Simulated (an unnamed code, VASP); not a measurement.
One calculation of Mo3PbAu, two programs

```
Mo Pb Au
1.0
     4.45766    0.00000    0.00000
     0.00000    4.45766    0.00000
     0.00000    0.00000    4.45766
Mo Pb Au
3 1 1
Direct
  0.00000 0.50000 0.50000
  0.50000 0.00000 0.50000
  0.50000 0.50000 0.00000
  0.00000 0.00000 0.00000
  0.50000 0.50000 0.50000
```

Alike in both runs: task relaxation of cell and atoms; functional PBE; k mesh 4 × 4 × 4; occupations gaussian, width 0.1 eV; no spin polarisation.

|  | VASP | unnamed code |
| --- | --- | --- |
| version | VASP 6.6.1 | unnamed code |
| potentials or method | VASP PAW PBE potentials, release 64 (Mo_sv, Pb_d, Au), cutoff 600 eV | scalar-relativistic, plane waves, PAW |
| valence electrons in the cell | 67 | 75 |

|  | VASP | unnamed code | unnamed code less VASP |
| --- | --- | --- | --- |
| gap on the k mesh at the Fermi level, each at its own relaxed structure (eV) | none | none | - |
| relaxed volume (Å³/atom) | 23.35 | 23.31 | -0.048 |
| relaxed length of the cell vector where the two differ most in proportion (Å) | 4.888 | 4.885 | -0.0033 |

A gap of «none» marks a metal or a gap that the smearing closes. VASP's potentials hold 67 valence electrons a cell and the unnamed code's 75, so a difference there can come from the potentials and not from the codes.

Neither program's run includes spin-orbit coupling. Noted on VASP's run: the volume moved by over 15 %.

Time and hardware:

|  | VASP | unnamed code |
| --- | --- | --- |
| wall time | not given | 28 s |
| run on | 1 core | 1 thread |
| processor | virtual AMD Turin | Arm Neoverse N1 |
| launch command | `mpirun -np 1 vasp_std > vasp.out` | `dft run input.yaml --threads 1 --pin off --max-ram 2560MiB --backend cpu --events-out ev --progress --plain --runs-dir out` |

Each time is that of a single run on a host shared with other jobs, which can slow it. The unnamed code's time covers its whole relaxation, of 6 steps. The unnamed code was a development build. These times show the scale of the cost.
